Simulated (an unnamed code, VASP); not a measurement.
Mo3W: VASP beside the unnamed code

File INCAR:

```
ALGO     = Normal         # electronic algorithm
EDIFF    = 1E-7           # SCF threshold, eV
EDIFFG   = -0.025         # ionic threshold
ENCUT    = 500            # plane-wave cutoff, eV
GGA      = PE             # functional
GGA_COMPAT= False        
IBRION   = 2              # ionic algorithm
ISIF     = 3              # what is computed and relaxed
ISMEAR   = 0              # smearing method
KPAR     = 4            
LASPH    = True           # aspherical terms in the spheres
LCHARG   = False          # write CHGCAR
LREAL    = False          # projectors in reciprocal space
LWAVE    = False          # write WAVECAR
NELM     = 120            # most SCF steps
NELMIN   = 4            
NSW      = 80             # ionic steps
PREC     = Accurate       # precision mode
SIGMA    = 0.2            # smearing width, eV
```

File KPOINTS:

```
k-points
0
Gamma
  8 6 4
```

The input POSCAR:

```
Mo3W
1.0
   -0.0072499363      0.0535048038     -3.2339353030
   -0.0141011659     -4.4816637330      0.0756584442
   -8.9015599832     -0.0282023318     -0.0205035383
Mo W
6 2
Direct
    0.0002314094      0.4878250707      1.0075301945
    0.0018821445      0.5306333449      0.5026110098
    0.4823104972      1.0195938854      0.5069440903
    0.4969105678     -0.0035369995     -0.0052841402
    0.0255612873      0.9661559175      0.7497670242
   -0.0004811463      1.0165095537      0.2371844886
    0.5060200404      0.4984876520      0.7504846433
    0.4875651997      0.4843315752      0.2507626894
```

Input for the unnamed code:

```yaml
crystal:
  lattice:
    - [-0.0072499363, 0.0535048038, -3.233935303]
    - [-0.0141011659, -4.481663733, 0.0756584442]
    - [-8.9015599832, -0.0282023318, -0.0205035383]
  atoms:
    - { symbol: Mo, position: [0.0002314094, 0.4878250707, 1.0075301945] }
    - { symbol: Mo, position: [0.0018821445, 0.5306333449, 0.5026110098] }
    - { symbol: Mo, position: [0.4823104972, 1.0195938854, 0.5069440903] }
    - { symbol: Mo, position: [0.4969105678, -0.0035369995, -0.0052841402] }
    - { symbol: Mo, position: [0.0255612873, 0.9661559175, 0.7497670242] }
    - { symbol: Mo, position: [-0.0004811463, 1.0165095537, 0.2371844886] }
    - { symbol: W, position: [0.5060200404, 0.498487652, 0.7504846433] }
    - { symbol: W, position: [0.4875651997, 0.4843315752, 0.2507626894] }
basis:
  ecutwfc: 420
kpoints:
  mp_grid: { grid: [8, 6, 4] }
hamiltonian:
  xc: pbe
scf:
  occupations: { method: gaussian, width: 0.2 }
  lower_state_search: "off"
output:
  forces: true
  stress: true
  eigenvalues: true
relax:
  adjacent_minimum: "off"
  f_tol: 0.025
  max_steps: 60
  cell: { stress_tol: 0.25 }
```

Change from the starting cell: cell x2, atoms moved at random (sigma 0.1 Å) and cell strained at random (1.5 %), then relaxed without symmetry.

Alike in both runs: task relaxation of cell and atoms; functional PBE; k mesh 8 × 6 × 4; occupations gaussian, width 0.2 eV; no spin polarisation.

```csv
,VASP,unnamed code
version,VASP 6.6.1,unnamed code
potentials or method,"VASP PAW PBE potentials, release 64 (Mo_sv, W_sv)","scalar-relativistic, plane waves, PAW"
plane-wave cutoff (eV),500,420
valence electrons in the cell,112,112
```

```tsv
	VASP	unnamed code	unnamed code less VASP
gap on the k mesh at the Fermi level, each at its own relaxed structure (eV)	none	none	-
relaxed volume (Å³/atom)	15.91	15.88	-0.029
relaxed length of the cell vector where the two differ most in proportion (Å)	3.174	3.172	-0.0023
```

A gap of «none» marks a metal or a gap that the smearing closes.

Spin-orbit coupling is off throughout.

Cost of the runs:

|  | VASP | unnamed code |
| --- | --- | --- |
| wall time | not given | 217 s |
| run on | 4 cores (one MPI rank each) | 1 thread |
| processor | AMD EPYC 9R45 (Zen 5) | Intel Xeon 6975P-C (Granite Rapids) |
| launch command | `mpirun -np 4 vasp_std > vasp.out` | `dft run input.yaml --threads 1 --pin off --max-ram 2560MiB --backend cpu --events-out ev --progress --plain --runs-dir out` |

Each run was timed once on a shared host, so it is rough. The unnamed code's time covers its whole relaxation, of 6 steps. The unnamed code was a development build. These times show the scale of the cost.
